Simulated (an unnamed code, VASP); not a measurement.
## SiO2: VASP beside the unnamed code

```xyz
18
Lattice="4.2309 0.0000 0.0000 0.0000 4.2309 0.0000 0.0000 0.0000 20.7401" Properties=species:S:1:pos:R:3 pbc="T T T"
Si    0.0000    0.0000    7.2553
Si    2.1154    2.1154    8.1052
Si    0.0000    0.0000    9.8330
Si    2.1154    2.1154   10.9071
Si    0.0000    0.0000   12.6350
Si    2.1154    2.1154   13.4849
O     3.0772    3.0772    6.8642
O     1.1537    1.1537    6.8642
O     3.3639    0.8670    8.3844
O     0.8670    3.3639    8.3844
O     2.9523    2.9523    9.6493
O     1.2786    1.2786    9.6493
O     3.3941    0.8368   11.0909
O     0.8368    3.3941   11.0909
O     2.9824    2.9824   12.3557
O     1.2485    1.2485   12.3557
O     3.2691    0.9618   13.8759
O     0.9618    3.2691   13.8759
```

Alike in both runs: functional PBE; k mesh 6 × 6 × 1; occupations gaussian, width 0.03 eV; no spin polarisation.

The unnamed code relaxed the structure, and its values are those at the end. VASP's run is a single point on that final structure, the one shown.

```csv
,VASP,unnamed code
version,VASP 6.6.1,unnamed code
potentials or method,"VASP PAW PBE potentials, release 64 (Si, O), cutoff 520 eV","scalar-relativistic, plane waves, PAW"
valence electrons in the cell,96,96
```

VASP gave:

* gap on the k mesh at the Fermi level (eV): 2.43
* least direct gap on the mesh (eV): 2.43
* rms of the force components (eV/Å): 0.023

**Question.** Which values does the unnamed code return?

**Answer.** gap on the k mesh at the Fermi level (eV): 2.46; least direct gap on the mesh (eV): 2.46; rms of the force components (eV/Å): 0.004.

Cost of the runs:

|  | VASP | unnamed code |
| --- | --- | --- |
| wall time | not given | 14 s |
| run on | 1 core | 8 threads |
| processor | Intel Xeon Platinum 8488C (Sapphire Rapids) | Intel Xeon 6975P-C (Granite Rapids) |
| launch command | `mpirun -np 1 vasp_std > vasp.out` | `dft run input.yaml --threads 8 --pin off --max-ram 20480MiB --backend cpu --events-out ev --progress --plain --runs-dir out` |

Each run was timed once on a shared host, so it is rough. The unnamed code's time covers its whole relaxation, of 2 steps. The unnamed code was a development build. These times show the scale of the cost.
